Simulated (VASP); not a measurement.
# CeC (F-43m) in VASP: single point with PBEsol

Aim: the single point of CeC with PBEsol.

All numbers are computed with VASP 6.6.1; they aren't measurements. Logs are shortened: lines on timing, memory, paths and dates and some standing lists are left out, and cuts for length are marked.

## 1. The cell of the first run

The structure is cubic, space group F-43m (No. 216). Conventional cell: a = 5.412 Å, b = 5.412 Å, c = 5.412 Å, α = 90.00°, β = 90.00°, γ = 90.00°. Ce (site symmetry -43m) has 4 C at 2.34 Å within 3.1 Å. Within 3.1 Å of C (site symmetry -43m) lie 4 Ce at 2.34 Å.

## 2. Single point, PBEsol (19.81 Å³/atom)

Contents of INCAR:

```
PREC = Accurate ; ENCUT = 600
EDIFF = 1E-6 ; ISMEAR = 0
SIGMA = 0.05 ; LREAL = False
LASPH = True ; NELM = 200
ALGO = Normal ; ISIF = 2
LWAVE = False ; LCHARG = False
GGA = PS ; NBANDS = 15
GGA_COMPAT = False ; LMAXMIX = 6
```

Contents of KPOINTS:

```
regular mesh
0
Gamma
  12 12 12
```

Contents of POSCAR:

```
CeC
1.0
    0.0000000000      2.7059986387      2.7059986387
    2.7059986387      0.0000000000      2.7059986387
    2.7059986387      2.7059986387      0.0000000000
Ce C
1 1
Direct
    0.0000000000      0.0000000000      0.0000000000
    0.2500000000      0.2500000000      0.2500000000
```

Potentials or basis: VASP PAW PBE potentials, release 64 (Ce, C).

Run with:

```sh
$ cat potpaw_PBE.64/Ce/POTCAR potpaw_PBE.64/C/POTCAR > POTCAR
$ mpirun -np 1 vasp_std > vasp.out
```

OUTCAR:

```text
PREC = Accurate
   ENCUT = 600
   EDIFF = 1E-6
   ISMEAR = 0
   LREAL = False
   LASPH = True
   NELM = 200
   ISIF = 2
   GGA = PS

 ion  position               nearest neighbor table
   1  0.000  0.000  0.000-   2 2.34   2 2.34   2 2.34   2 2.34
   2  0.250  0.250  0.250-   1 2.34   1 2.34   1 2.34   1 2.34

  LATTYP: Found a face centered cubic cell.
 ALAT       =     5.4119972774

  Lattice vectors:

 A1 = (   0.0000000000,   2.7059986387,   2.7059986387)
 A2 = (   2.7059986387,   0.0000000000,   2.7059986387)
 A3 = (   2.7059986387,   2.7059986387,   0.0000000000)

Analysis of symmetry for initial positions (statically):
=====================================================================
 Subroutine PRICEL returns:
 Original cell was already a primitive cell.

 Routine SETGRP: Setting up the symmetry group for a
 face centered cubic supercell.

 Subroutine GETGRP returns: Found 24 space group operations
 (whereof 24 operations were pure point group operations)
 out of a pool of 48 trial point group operations.

The static configuration has the point symmetry T_d .

Analysis of symmetry for dynamics (positions and initial velocities):
=====================================================================
 Subroutine PRICEL returns:
 Original cell was already a primitive cell.

 Routine SETGRP: Setting up the symmetry group for a
 face centered cubic supercell.

 Subroutine GETGRP returns: Found 24 space group operations
 (whereof 24 operations were pure point group operations)
 out of a pool of 48 trial point group operations.

The dynamic configuration has the point symmetry T_d .

 Subroutine INISYM returns: Found 24 space group operations
 (whereof 24 operations are pure point group operations),
 and found     1 'primitive' translations

----------------------------------------------------------------------------------------

                                     Primitive cell

  volume of cell :      39.6290

  direct lattice vectors                    reciprocal lattice vectors
     0.000000000  2.705998639  2.705998639    -0.184774668  0.184774668  0.184774668
     2.705998639  0.000000000  2.705998639     0.184774668 -0.184774668  0.184774668
     2.705998639  2.705998639  0.000000000     0.184774668  0.184774668 -0.184774668

  length of vectors
     3.826859975  3.826859975  3.826859975     0.320039113  0.320039113  0.320039113

  position of ions in fractional coordinates (direct lattice)
     0.000000000  0.000000000  0.000000000
     0.250000000  0.250000000  0.250000000

  ion indices of the primitive-cell ions
   primitive index   ion index
                 1           1
                 2           2

----------------------------------------------------------------------------------------

 KPOINTS: regular mesh

Automatic generation of k-mesh.
 Grid dimensions read from file:
 generate k-points for:   12   12   12

 Generating k-lattice:

  Cartesian coordinates                     Fractional coordinates (reciprocal lattice)
    -0.015397889  0.015397889  0.015397889     0.083333333  0.000000000  0.000000000
     0.015397889 -0.015397889  0.015397889     0.000000000  0.083333333  0.000000000
     0.015397889  0.015397889 -0.015397889     0.000000000  0.000000000  0.083333333

  Length of vectors
     0.026669926  0.026669926  0.026669926

  Shift w.r.t. Gamma in fractional coordinates (k-lattice)
     0.000000000  0.000000000  0.000000000

 Subroutine IBZKPT returns following result:
 ===========================================

 Found     72 irreducible k-points:

 Following reciprocal coordinates:
            Coordinates               Weight
  0.000000  0.000000  0.000000      1.000000
  0.083333  0.000000  0.000000      8.000000
  0.166667  0.000000  0.000000      8.000000
  0.250000  0.000000  0.000000      8.000000
  0.333333  0.000000  0.000000      8.000000
  0.416667  0.000000  0.000000      8.000000
[... 16 lines left out ...]
  0.500000  0.166667  0.000000     24.000000
 -0.416667  0.166667  0.000000     24.000000
 [... further k-points ...]
   k-points           NKPTS =     72   k-points in BZ     NKDIM =     72   number of bands    NBANDS=     15
   number of dos      NEDOS =    301   number of ions     NIONS =      2
   total plane-waves  NPLWV =  32768
   dimension x,y,z NGX =    32 NGY =   32 NGZ =   32
   dimension x,y,z NGXF=    64 NGYF=   64 NGZF=   64
   ions per type =               1   1
   NGX,Y,Z   is equivalent  to a cutoff of  13.90, 13.90, 13.90 a.u.
   NGXF,Y,Z  is equivalent  to a cutoff of  27.80, 27.80, 27.80 a.u.
 SYSTEM =  unknown system
   PREC   = accura    normal or accurate (medium, high low for compatibility)
   ISTART =      0    job   : 0-new  1-cont  2-samecut
   ICHARG =      2    charge: 1-file 2-atom 10-const
   ISPIN  =      1    spin polarized calculation?
   LNONCOLLINEAR =      F non collinear calculations
   LSORBIT =      F    spin-orbit coupling
   LASPH  =      T    aspherical Exc in radial PAW
   ENCUT  =  600.0 eV  44.10 Ry    6.64 a.u.   7.64  7.64  7.64*2*pi/ulx,y,z
   NELM   =    200;   NELMIN=  2; NELMDL= -5     # of ELM steps
   EDIFF  = 0.1E-05   stopping-criterion for ELM
   LREAL  =      F    real-space projection
[... 7 lines left out ...]
   TEBEG  =    0.0;   TEEND  =   0.0 temperature during run
   PSTRESS=    0.0 pullay stress
   NELECT =      16.0000    total number of electrons
   NUPDOWN=      -1.0000    fix difference up-down
   EMIN   =  10.00;   EMAX   =-10.00  energy-range for DOS
   EFERMI =   0.00;   METHOD = LEGACY
   ISMEAR =     0;   SIGMA  =   0.05  broadening in eV -4-tet -1-fermi 0-gaus
   EFERMI_NEDOS =   21; number of points for ismear=-14 and -15
   IALGO  =     38    algorithm
   IMIX   =      4    mixing-type and parameters
     AMIX     =   0.40;   BMIX     =  1.00
     AMIX_MAG =   1.60;   BMIX_MAG =  1.00
  volume/ion in A,a.u.               =      19.81       133.71
  Fermi-wavevector in a.u.,A,eV,Ry     =   1.209977  2.286526 19.919545  1.464045
  Thomas-Fermi vector in A             =   2.345538
   LORBIT       =      0    0 simple, 1 ext, 2 COOP (PROOUT), +10 PAW based schemes
   GGA     = PS    functional components
   LHFCALC =     F    Hartree Fock is set to
   AEXX    =    0.0000 exact exchange contribution
   IVDW    =     0    specifies the selected vdW correction
   LEPSILON=     F    determine dielectric tensor
   LRPA    =     F    only Hartree local field effects (RPA)
 non-spin polarized calculation
 Gauss-broadening in eV      SIGMA  =   0.05
  energy-cutoff  :      600.00
  volume of cell :       39.63
 maximum number of plane-waves:      1363
   NGX = 15   NGY = 15   NGZ = 15

 number of electron      16.0000000 magnetization

 Free energy of the ion-electron system (eV)
  ---------------------------------------------------
  ext. energy  EPLUGINS =         0.00000000
  ---------------------------------------------------
  free energy    TOTEN  =       -15.84887758 eV

  energy without entropy =      -15.84883603  energy(sigma->0) =      -15.84885681

 E-fermi :   6.1085     XC(G=0): -10.5403

 val. band max:        6.0511139710   @ k =   0.5000   0.5000   0.0000
 cond. band min:       6.1260261139   @ k =   0.0000   0.0000   0.0000
 fundamental gap:      0.0749121429
 Fermi energy:         6.1085289965

 k-point     1 :       0.0000    0.0000    0.0000
  band No.  band energies     occupation
      1     -27.7812      2.00000
      2     -10.0535      2.00000
      3     -10.0535      2.00000
      4     -10.0535      2.00000
      5      -2.6546      2.00000
      6       3.9345      2.00000
      7       3.9345      2.00000
      8       3.9345      2.00000
      9       6.1260      0.62068
     10       6.9545      0.00000
     11       6.9545      0.00000
     12       6.9545      0.00000
     13       7.1496      0.00000
     14       7.1496      0.00000
     15       7.1496      0.00000

 k-point     2 :       0.0833    0.0000    0.0000
  band No.  band energies     occupation
      1     -27.7718      2.00000
      2     -10.1699      2.00000
      3     -10.0664      2.00000
      4     -10.0664      2.00000
      5      -2.5326      2.00000
      6       3.8875      2.00000
      7       3.9894      2.00000
      8       3.9894      2.00000
      9       6.2243      0.00106
     10       6.9490      0.00000
     11       6.9490      0.00000
     12       6.9493      0.00000
     13       7.1503      0.00000
     14       7.1673      0.00000
     15       7.1673      0.00000

 k-point     3 :       0.1667    0.0000    0.0000
  band No.  band energies     occupation
      1     -27.7458      2.00000
      2     -10.4684      2.00000
      3     -10.1011      2.00000
      4     -10.1011      2.00000
      5      -2.2417      2.00000
      6       3.8833      2.00000
      7       4.1328      2.00000
      8       4.1328      2.00000
      9       6.4036      0.00000
     10       6.9378      0.00000
     11       6.9378      0.00000
     12       6.9395      0.00000
     13       7.1523      0.00000
     14       7.2018      0.00000
     15       7.2018      0.00000
[... 343 lines left out ...]
 k-point    23 :       0.5000    0.1667    0.0000
  band No.  band energies     occupation
      1     -27.6254      2.00000
      2     -11.3806      2.00000
      3     -10.4626      2.00000
      4     -10.3149      2.00000
      5      -1.3664      2.00000
      6       4.2691      2.00000
      7       4.9665      2.00000
      8       5.3899      2.00000
      9       6.7146      0.00000
     10       6.8800      0.00000
     11       6.8951      0.00000
     12       6.9768      0.00000
     13       7.0492      0.00000
     14       7.1815      0.00000
     15       7.3573      0.00000

 k-point    24 :      -0.4167    0.1667    0.0000
  band No.  band energies     occupation
      1     -27.6230      2.00000
      2     -11.3923      2.00000
      3     -10.5067      2.00000
      4     -10.2882      2.00000
      5      -1.3528      2.00000
      6       4.4424      2.00000
      7       4.8804      2.00000
      8       5.4192      2.00000
      9       6.7232      0.00000
     10       6.8833      0.00000
     11       6.8836      0.00000
     12       6.9840      0.00000
     13       7.0688      0.00000
     14       7.1335      0.00000
     15       7.3648      0.00000

 [... further k-points ...]

------------------------ aborting loop because EDIFF is reached ----------------------------------------

  FORCE on cell =-STRESS in cart. coord.  units (eV):
  Direction    XX          YY          ZZ          XY          YZ          ZX
  --------------------------------------------------------------------------------------
  -------------------------------------------------------------------------------------
  Total        0.1335157      0.1335157      0.1335157      0.0000000     -0.0000000      0.0000000
  in kB        5.3979654      5.3979654      5.3979654      0.0000000     -0.0000000      0.0000000
  external PRESSURE =       5.3979654 kB  Pullay stress =       0.0000000 kB

 VOLUME and BASIS-vectors are now :
 -----------------------------------------------------------------------------
  energy-cutoff  :      600.00
  volume of cell :       39.63
      direct lattice vectors                 reciprocal lattice vectors
     0.000000000  2.705998639  2.705998639    -0.184774668  0.184774668  0.184774668
     2.705998639  0.000000000  2.705998639     0.184774668 -0.184774668  0.184774668
     2.705998639  2.705998639  0.000000000     0.184774668  0.184774668 -0.184774668

 POSITION                                       TOTAL-FORCE (eV/Angst)
 -----------------------------------------------------------------------------------
      0.00000      0.00000      0.00000         0.000000      0.000000      0.000000
      1.35300      1.35300      1.35300        -0.000000     -0.000000     -0.000000
 -----------------------------------------------------------------------------------
    total drift:                               -0.000000     -0.000000     -0.000000

  FREE ENERGIE OF THE ION-ELECTRON SYSTEM (eV)
  ---------------------------------------------------
  free  energy   TOTEN  =       -15.8488775755 eV

  energy  without entropy=      -15.8488360346  energy(sigma->0) =      -15.84885681
```

It took 80 s on 1 thread of Intel Xeon 8481C, shared host; peak memory 0.23 GiB.

What came out:

```yaml
Free_energy: -15.8489 eV
Pressure: 0.5 GPa
Band_gap_on_the_k_mesh: 0.07 eV (least direct gap 0.78 eV)
```

Caveat: the PAW data sets were made with another functional, which shifts forces and pressure a little; spin-orbit coupling is left out, which moves the levels of the heavy elements; semilocal functionals describe open f shells poorly, which spoils levels, moments and volumes. A k mesh can miss the band edges.
